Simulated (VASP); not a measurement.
Crystal: MgO.

```xyz
2
Lattice="0.0000 2.1085 2.1085 2.1085 0.0000 2.1085 2.1085 2.1085 0.0000" Properties=species:S:1:pos:R:3 pbc="T T T"
Mg    0.0000    0.0000    0.0000
O     2.1085    2.1085    2.1085
```

```yaml
Program: VASP 6.6.1
Task: relaxation of cell and atoms
Functional: LDA
Potentials_or_basis: VASP PAW LDA potentials, release 64 (Mg, O)
Cutoff: 600 eV
k_mesh: 10 × 10 × 10
Occupations: gaussian, width 0.02 eV
Spin: no spin polarisation
```

At the start: pressure -8.5 GPa; volume 9.37 Å³/atom.

Question: Where does the relaxation end?

Answer: Over 3 steps the energy falls by 13.4 meV/atom and the volume is 8.89 Å³/atom (-5.2 %); space group Fm-3m (No. 225, to 0.1 Å) before and after.

Step by step:
```csv
step,energy change (eV),largest force (eV/Å),pressure (GPa),volume (Å³)
1,0.0000,0.0000,-8.46,18.75
2,-0.0228,0.0000,3.67,17.44
3,-0.0267,0.0000,0.02,17.78
```

Final structure:
```
Mg O
1.0
     0.00000    2.07163    2.07163
     2.07163    0.00000    2.07163
     2.07163    2.07163    0.00000
Mg O
1 1
Direct
  0.00000 0.00000 0.00000
  0.50000 0.50000 0.50000
```

Run time: the LDA cell relaxation behind this (2 atoms in its input) needed 15 s on one MPI rank of Intel Xeon Platinum 8375C (Ice Lake). Launch command: `mpirun -np 1 vasp_std > vasp.out`. The host was shared with other jobs.
